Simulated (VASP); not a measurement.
# SiO2 in VASP: notebook

The runs below take SiO2 through single point, with PBE.

All numbers are computed with VASP 6.6.1; they aren't measurements. Logs are shortened: lines on timing, memory, paths and dates and some standing lists are left out, and cuts for length are marked.

### 1 The cell of the first run

The cell holds a disordered packing, 21 atoms: a = 6.651 Å, b = 7.206 Å, c = 6.939 Å, α = 92.65°, β = 91.55°, γ = 95.07°.

### 2 Single point, PBE

INCAR

```
ALGO = Normal
EDIFF = 1E-6
ENCUT = 520
GGA = PE
GGA_COMPAT = F
ISIF = 2
ISMEAR = -1
ISYM = -1
LASPH = T
LCHARG = F
LREAL = Auto
LWAVE = F
NBANDS = 72
NELM = 120
PREC = Accurate
SIGMA = 0.2482
```

KPOINTS

```
explicit points
1
Reciprocal
  0.25000000   0.25000000   0.25000000 1
```

POSCAR

```
SiO2
1.0
    6.6428910000     -0.3072380000     -0.0953950000
   -0.3072380000      7.1979710000     -0.1658230000
   -0.0953950000     -0.1658230000      6.9363230000
Si O
7 14
Direct
    0.5379809994      0.1594885238      0.3416447825
    0.2488931454      0.2989728781      0.0249825075
    0.5497172160      0.5727431631      0.4126849720
    0.0573522294      1.0084539198      0.7157528521
    0.5948405456      0.9295120942      0.6850827590
    0.9846595047      1.0559998954      0.2405625667
    0.2262841801      0.7853099020     -0.0200104835
    0.0834411167      0.7847766820      0.7467270323
    0.2244025840      0.1670080692      0.7924910163
    0.4313347649      0.7352105554      0.3208470828
    0.2599636905      0.5382230867      1.0175153324
    0.0778277724      0.8738899571      0.1320740736
    0.4717548737      0.0293336525      0.5169955682
    0.8119317749      1.0475403775      0.7133085526
    0.0626646920      1.0432877590      0.4802775194
    0.4403379245      0.2175994406      0.1344621680
    0.0244094988      0.2607961406      0.1394953122
    0.6605702329      0.6748854294      0.6164432689
    0.7407483060      0.0500500139      0.2745006437
    0.4749126596      0.8482977733     -0.1303766311
    0.6381686715      0.3661700369      0.4090002029
```

Potentials or basis: VASP PAW PBE potentials, release 64 (Si, O).

Run with:

```bash
$ cat potpaw_PBE.64/Si/POTCAR potpaw_PBE.64/O/POTCAR > POTCAR
$ mpirun -np 1 vasp_std > vasp.out
```

OUTCAR:

```text
EDIFF = 1E-6
   ENCUT = 520
   GGA = PE
   ISIF = 2
   ISMEAR = -1
   ISYM = -1
   LASPH = T
   LREAL = Auto
   NELM = 120
   PREC = Accurate

 ion  position               nearest neighbor table
   1  0.538  0.159  0.342-  13 1.62  21 1.62  16 1.65  19 1.69   3 2.99   5 3.00   2 3.14
   2  0.249  0.299  0.025-  16 1.63  17 1.72  11 1.72   9 1.83   6 2.87   4 3.09   1 3.14
   3  0.550  0.573  0.413-  10 1.61  21 1.65  18 1.68   1 2.99   5 3.11
   4  0.057  0.008  0.716-   9 1.58   8 1.66  15 1.67  14 1.68   7 2.77   5 3.08   2 3.09
   5  0.595  0.930  0.685-  14 1.61  20 1.63  13 1.64  18 1.96   1 3.00   4 3.08   3 3.11
   6  0.985  0.056  0.241-  19 1.64  12 1.66  17 1.67  15 1.74   2 2.87
   7  0.226  0.785  0.980-  12 1.61  11 1.84   8 1.85  20 1.87   4 2.77
   8  0.083  0.785  0.747-   4 1.66   7 1.85
   9  0.224  0.167  0.792-   4 1.58   2 1.83
  10  0.431  0.735  0.321-   3 1.61
  11  0.260  0.538  0.018-   2 1.72   7 1.84
  12  0.078  0.874  0.132-   7 1.61   6 1.66
  13  0.472  0.029  0.517-   1 1.62   5 1.64
  14  0.812  0.048  0.713-   5 1.61   4 1.68
  15  0.063  0.043  0.480-   4 1.67   6 1.74
  16  0.440  0.218  0.134-   2 1.63   1 1.65
  17  0.024  0.261  0.139-   6 1.67   2 1.72
  18  0.661  0.675  0.616-   3 1.68   5 1.96
  19  0.741  0.050  0.275-   6 1.64   1 1.69
  20  0.475  0.848  0.870-   5 1.63   7 1.87
  21  0.638  0.366  0.409-   1 1.62   3 1.65

IMPORTANT INFORMATION: All symmetrisations will be switched off!
NOSYMM: (Re-)initialisation of all symmetry stuff for point group C_1.

----------------------------------------------------------------------------------------

                                     Primitive cell

  volume of cell :     330.7500

  direct lattice vectors                    reciprocal lattice vectors
     6.642891000 -0.307238000 -0.095395000     0.150869108  0.006491068  0.002230076
    -0.307238000  7.197971000 -0.165823000     0.006491068  0.139283871  0.003419057
    -0.095395000 -0.165823000  6.936323000     0.002230076  0.003419057  0.144281011

  length of vectors
     6.650676374  7.206433166  6.938960602     0.151025147  0.139476953  0.144338745

  position of ions in fractional coordinates (direct lattice)
     0.537980999  0.159488524  0.341644782
     0.248893145  0.298972878  0.024982507
     0.549717216  0.572743163  0.412684972
     0.057352229  0.008453920  0.715752852
     0.594840546  0.929512094  0.685082759
     0.984659505  0.055999895  0.240562567
     0.226284180  0.785309902  0.979989516
     0.083441117  0.784776682  0.746727032
     0.224402584  0.167008069  0.792491016
     0.431334765  0.735210555  0.320847083
     0.259963691  0.538223087  0.017515332
     0.077827772  0.873889957  0.132074074
     0.471754874  0.029333653  0.516995568
     0.811931775  0.047540377  0.713308553
     0.062664692  0.043287759  0.480277519
     0.440337924  0.217599441  0.134462168
     0.024409499  0.260796141  0.139495312
     0.660570233  0.674885429  0.616443269
     0.740748306  0.050050014  0.274500644
     0.474912660  0.848297773  0.869623369
     0.638168671  0.366170037  0.409000203

  ion indices of the primitive-cell ions
   primitive index   ion index
                 1           1
                 2           2
                 3           3
                 4           4
                 5           5
                 6           6
                 7           7
                 8           8
                 9           9
                10          10
                11          11
                12          12
                13          13
                14          14
                15          15
                16          16
                17          17
                18          18
                19          19
                20          20
                21          21

----------------------------------------------------------------------------------------

 KPOINTS: explicit points

Read explicit list of k-points.

 Found      1 k-points:

 Following reciprocal coordinates:
            Coordinates               Weight
  0.250000  0.250000  0.250000      1.000000
   k-points           NKPTS =      1   k-points in BZ     NKDIM =      1   number of bands    NBANDS=     72
   number of dos      NEDOS =    301   number of ions     NIONS =     21
   total plane-waves  NPLWV = 145800
   dimension x,y,z NGX =    50 NGY =   54 NGZ =   54
   dimension x,y,z NGXF=   100 NGYF=  108 NGZF=  108
   ions per type =               7  14
   NGX,Y,Z   is equivalent  to a cutoff of  12.50, 12.46, 12.94 a.u.
   NGXF,Y,Z  is equivalent  to a cutoff of  25.00, 24.91, 25.88 a.u.
 SYSTEM =  unknown system
   PREC   = accura    normal or accurate (medium, high low for compatibility)
   ISTART =      0    job   : 0-new  1-cont  2-samecut
   ICHARG =      2    charge: 1-file 2-atom 10-const
   ISPIN  =      1    spin polarized calculation?
   LNONCOLLINEAR =      F non collinear calculations
   LSORBIT =      F    spin-orbit coupling
   LASPH  =      T    aspherical Exc in radial PAW
   ENCUT  =  520.0 eV  38.22 Ry    6.18 a.u.  12.37 13.40 12.90*2*pi/ulx,y,z
   NELM   =    120;   NELMIN=  2; NELMDL= -5     # of ELM steps
   EDIFF  = 0.1E-05   stopping-criterion for ELM
   LREAL  =      T    real-space projection
   EDIFFG = 0.1E-04   stopping-criterion for IOM
   NSW    =      0    number of steps for IOM
   IBRION =     -1    ionic relax: 0-MD 1-quasi-New 2-CG
   NFREE  =      0    steps in history (QN), initial steepest desc. (CG)
   ISIF   =      2    stress and relaxation
   ISYM   =     -1    0-nonsym 1-usesym 2-fastsym
   POTIM  = 0.5000    time-step for ionic-motion
   TEBEG  =    0.0;   TEEND  =   0.0 temperature during run
   PSTRESS=    0.0 pullay stress
   NELECT =     112.0000    total number of electrons
   NUPDOWN=      -1.0000    fix difference up-down
   EMIN   =  10.00;   EMAX   =-10.00  energy-range for DOS
   EFERMI =   0.00;   METHOD = LEGACY
   ISMEAR =    -1;   SIGMA  =   0.25  broadening in eV -4-tet -1-fermi 0-gaus
   EFERMI_NEDOS =   21; number of points for ismear=-14 and -15
   IALGO  =     38    algorithm
   IMIX   =      4    mixing-type and parameters
     AMIX     =   0.40;   BMIX     =  1.00
     AMIX_MAG =   1.60;   BMIX_MAG =  1.00
  volume/ion in A,a.u.               =      15.75       106.29
  Fermi-wavevector in a.u.,A,eV,Ry     =   1.141075  2.156319 17.715498  1.302052
  Thomas-Fermi vector in A             =   2.277776
   LORBIT       =      0    0 simple, 1 ext, 2 COOP (PROOUT), +10 PAW based schemes
   GGA     = PE    functional components
   LHFCALC =     F    Hartree Fock is set to
   AEXX    =    0.0000 exact exchange contribution
   IVDW    =     0    specifies the selected vdW correction
   LEPSILON=     F    determine dielectric tensor
   LRPA    =     F    only Hartree local field effects (RPA)
 non-spin polarized calculation
  energy-cutoff  :      520.00
  volume of cell :      330.75
 maximum number of plane-waves:      8893
 NGX is ok and might be reduce to    50

 number of electron     112.0000000 magnetization

 Free energy of the ion-electron system (eV)
  ---------------------------------------------------
  ext. energy  EPLUGINS =         0.00000000
  ---------------------------------------------------
  free energy    TOTEN  =      -154.40508411 eV

  energy without entropy =     -154.38249458  energy(sigma->0) =     -154.39378935

 E-fermi :   2.2058     XC(G=0):  -8.0949

 val. band max:        0.6821272192   @ k =   0.2500   0.2500   0.2500
 cond. band min:       3.6546782182   @ k =   0.2500   0.2500   0.2500
 fundamental gap:      2.9725509989
 Fermi energy:         2.2057933607

 k-point     1 :       0.2500    0.2500    0.2500
  band No.  band energies     occupation
      1     -20.0153      2.00000
      2     -19.6810      2.00000
      3     -19.1990      2.00000
      4     -18.8497      2.00000
      5     -18.6695      2.00000
      6     -18.5565      2.00000
      7     -18.0379      2.00000
      8     -17.6425      2.00000
      9     -17.3831      2.00000
     10     -17.1579      2.00000
     11     -16.9191      2.00000
     12     -16.4889      2.00000
     13     -16.4329      2.00000
     14     -15.5566      2.00000
     15      -9.3870      2.00000
     16      -8.6399      2.00000
     17      -8.0414      2.00000
     18      -7.4718      2.00000
     19      -7.0635      2.00000
     20      -6.6513      2.00000
     21      -6.0621      2.00000
     22      -5.8518      2.00000
     23      -5.5413      2.00000
     24      -5.1824      2.00000
     25      -4.9580      2.00000
     26      -4.7076      2.00000
     27      -4.4384      2.00000
     28      -4.2030      2.00000
     29      -4.0465      2.00000
     30      -3.8314      2.00000
     31      -3.6222      2.00000
     32      -3.4459      2.00000
     33      -3.1925      2.00000
     34      -3.0867      2.00000
     35      -2.9212      2.00000
     36      -2.8490      2.00000
     37      -2.7015      2.00000
     38      -2.5447      2.00000
     39      -2.2736      2.00000
     40      -2.2007      2.00000
     41      -1.9694      2.00000
     42      -1.8775      2.00000
     43      -1.7686      2.00000
     44      -1.5490      2.00000
     45      -1.3246      2.00000
     46      -1.2308      2.00000
     47      -1.1430      2.00000
     48      -1.0258      2.00000
     49      -0.8583      1.99999
     50      -0.7547      1.99999
     51      -0.5712      1.99997
     52      -0.4741      1.99996
     53      -0.2655      1.99991
     54       0.1746      1.99944
     55       0.3471      1.99888
     56       0.6821      1.99569
     57       3.6547      0.00581
     58       4.3545      0.00035
     59       5.1967      0.00001
     60       5.5781      0.00000
     61       5.7040      0.00000
     62       6.3500      0.00000
     63       6.8505      0.00000
     64       7.2775      0.00000
     65       7.3266      0.00000
     66       7.5346      0.00000
     67       7.7576      0.00000
     68       8.0923      0.00000
 [bands above 68 left out]

------------------------ aborting loop because EDIFF is reached ----------------------------------------

  FORCE on cell =-STRESS in cart. coord.  units (eV):
  Direction    XX          YY          ZZ          XY          YZ          ZX
  --------------------------------------------------------------------------------------
  -------------------------------------------------------------------------------------
  Total       -8.0847651    -25.4635007    -15.0922863      9.7330909      7.6835761      0.8963901
  in kB      -39.1631995   -123.3470778    -73.1081493     47.1478113     37.2198100      4.3421798
  external PRESSURE =     -78.5394755 kB  Pullay stress =       0.0000000 kB

 VOLUME and BASIS-vectors are now :
 -----------------------------------------------------------------------------
  energy-cutoff  :      520.00
  volume of cell :      330.75
      direct lattice vectors                 reciprocal lattice vectors
     6.642891000 -0.307238000 -0.095395000     0.150869108  0.006491068  0.002230076
    -0.307238000  7.197971000 -0.165823000     0.006491068  0.139283871  0.003419057
    -0.095395000 -0.165823000  6.936323000     0.002230076  0.003419057  0.144281011

 POSITION                                       TOTAL-FORCE (eV/Angst)
 -----------------------------------------------------------------------------------
      3.49216      0.92605      2.29199         3.982635     -1.897185     -1.082067
      1.55913      2.07139      0.09997        -2.204229      2.719104     -1.997479
      3.43637      3.88526      2.71510         0.953317      3.730397      2.382281
      0.31011     -0.07546      4.95782        -2.595257     -1.139210     -4.915052
      3.60053      6.39424      4.54108         0.644085     -3.970521     -0.456073
      6.50083      0.06067      1.56540        -1.757467      0.179046      4.772437
      1.16842      5.42061      6.64571         2.687560     -4.714038     -3.976544
      0.24194      5.49934      5.04145         1.586236      1.155142      3.470490
      1.36377      1.00176      5.44787         0.833936      2.772272      4.479201
      2.60882      5.10630      2.06244         0.488091     -2.840980     -0.770847
      1.55988      3.79134      0.00744        -0.419202     -0.212311     -0.996482
      0.23591      6.24442      0.76377         0.172694      0.874240     -0.188004
      3.07548     -0.01953      3.53618        -0.779557      0.980957      0.582495
      5.31092     -0.02555      4.86240        -0.124318      0.002894      2.142430
      0.35716      0.21269      3.31820         0.842149      0.306294     -3.342446
      2.84544      1.40869      0.85458        -1.684957     -0.650097     -0.047767
      0.06872      1.84657      0.92201         2.549232     -1.441590     -0.582234
      4.12194      4.55263      4.10092        -1.131824      1.664933     -1.206768
      4.87915      0.08715      1.82506        -0.310626     -0.140769     -0.966369
      2.81121      5.81591      5.84602        -2.714903      0.669469      2.100775
      4.08777      2.37179      2.71536        -1.017597      1.951955      0.598021
 -----------------------------------------------------------------------------------
    total drift:                                0.006874      0.004267      0.013571

  FREE ENERGIE OF THE ION-ELECTRON SYSTEM (eV)
  ---------------------------------------------------
  free  energy   TOTEN  =      -154.4050841146 eV

  energy  without entropy=     -154.3824945816  energy(sigma->0) =     -154.39378935
```

Wall time 1.7 min (1 thread of Intel Xeon 8259CL, shared host); peak memory 0.3 GiB.

What came out:

```
Free energy   : -154.4051 eV
Pressure      : -7.9 GPa
Largest force : 6.727 eV/Å
```

Forces on the atoms (eV/Å):
```
Si   3.983 -1.897 -1.082
Si  -2.204  2.719 -1.997
Si   0.953  3.730  2.382
Si  -2.595 -1.139 -4.915
Si   0.644 -3.971 -0.456
Si  -1.757  0.179  4.772
Si   2.688 -4.714 -3.977
O    1.586  1.155  3.470
O    0.834  2.772  4.479
O    0.488 -2.841 -0.771
O   -0.419 -0.212 -0.996
O    0.173  0.874 -0.188
O   -0.780  0.981  0.582
O   -0.124  0.003  2.142
O    0.842  0.306 -3.342
O   -1.685 -0.650 -0.048
O    2.549 -1.442 -0.582
O   -1.132  1.665 -1.207
O   -0.311 -0.141 -0.966
O   -2.715  0.669  2.101
O   -1.018  1.952  0.598
```

Levels at points of the mesh, in eV from the Fermi level:
```csv
k point,band 53,band 54,band 55,band 56,band 57,band 58,band 59,band 60
"(0.25, 0.25, 0.25)",-2.47,-2.03,-1.86,-1.52,1.45,2.15,2.99,3.37
```

Caveat: the atoms stand as in a frame of molecular dynamics.

### 3 Single point, PBE

INCAR

```
SYSTEM = SiO2
PREC = Accurate
ENCUT = 520
EDIFF = 1E-6
ISMEAR = -1
SIGMA = 0.2482
LREAL = Auto
LASPH = .TRUE.
NELM = 120
ALGO = Normal
ISIF = 2
LWAVE = .FALSE.
LCHARG = .FALSE.
GGA = PE
ISYM = -1
NBANDS = 72
GGA_COMPAT = .FALSE.
```

KPOINTS is that of step 2.

POSCAR

```
SiO2
1.0
    6.6428910000     -0.3072380000     -0.0953950000
   -0.3072380000      7.1979710000     -0.1658230000
   -0.0953950000     -0.1658230000      6.9363230000
Si O
7 14
Direct
    0.6352188382      0.1595467989      0.3295734974
    0.2995074274      0.2990001948      0.0275273542
    0.5954760275      0.5338283573      0.4187849175
    0.0438346807      0.9964195873      0.6887682270
    0.6014978223      0.9048436061      0.6505071586
    1.0322761575      1.0859615950      0.2496915720
    0.2630429579      0.7683229051     -0.0905109823
    0.1020136767      0.7818025943      0.7196946345
    0.2014496726      0.1647504888      0.7908025206
    0.4158742965      0.5698937379      0.2509314831
    0.2982341282      0.5170462872      0.9647836773
    0.0909295887      0.9169585285      0.0548649540
    0.5140731892     -0.0010399972      0.4662580673
    0.8031607776      1.0306614649      0.7329853149
    0.0974535176      1.0643790429      0.4895162905
    0.5047616348      0.2040526466      0.1084836099
    0.1012465783      0.2910891214      0.1500953299
    0.7083016277      0.7015915625      0.5907114550
    0.7990926967      0.1381849579      0.1854186566
    0.4675663420      0.9093106040     -0.1474451084
    0.6993067586      0.3643494396      0.4944554752
```

Potentials or basis: VASP PAW PBE potentials, release 64 (Si, O).

Run with:

```bash
$ cat potpaw_PBE.64/Si/POTCAR potpaw_PBE.64/O/POTCAR > POTCAR
$ mpirun -np 1 vasp_std > vasp.out
```

Wall time 2 min (1 thread of Intel Xeon 8259CL, shared host); peak memory 0.31 GiB.

The run converged. Its results:

```yaml
Free_energy: -151.3760 eV
Pressure: -4.6 GPa
Largest_force: 9.254 eV/Å
```

Forces in eV/Å, atoms in the order of the input:
```
Si  -5.498  2.088  1.375
Si  -0.019  0.253 -3.662
Si  -2.903  5.198 -0.603
Si  -0.577  1.097  5.362
Si   2.028 -1.393  2.875
Si   1.508 -0.475 -2.269
Si  -1.630 -1.139  1.013
O    1.005 -0.761  0.519
O    1.221  1.469  3.234
O    4.219 -0.807  5.056
O   -0.634  4.170 -3.878
O    1.281 -0.501  2.348
O    0.303  1.802 -2.556
O    1.252 -0.126 -0.486
O   -0.620  0.980 -9.181
O   -2.650  0.951  1.828
O    0.415 -1.833  2.820
O   -2.868 -0.212 -1.833
O    4.819 -3.766  0.486
O   -0.580 -2.587 -0.531
O   -0.072 -4.408 -1.914
```

Stress tensor (GPa, compression positive):
```
 2.56  2.37 -5.13
 2.37 -9.89 -2.58
-5.13 -2.58 -6.58
```

Levels at points of the mesh, in eV from the Fermi level:
| k point | band 54 | band 55 | band 56 | band 57 | band 58 | band 59 |
| --- | --- | --- | --- | --- | --- | --- |
| (0.25, 0.25, 0.25) | -1.95 | -1.78 | -1.49 | 1.41 | 1.98 | 2.74 |

Caveat: the atoms stand as in a frame of molecular dynamics.

[end of part 1 of 2]
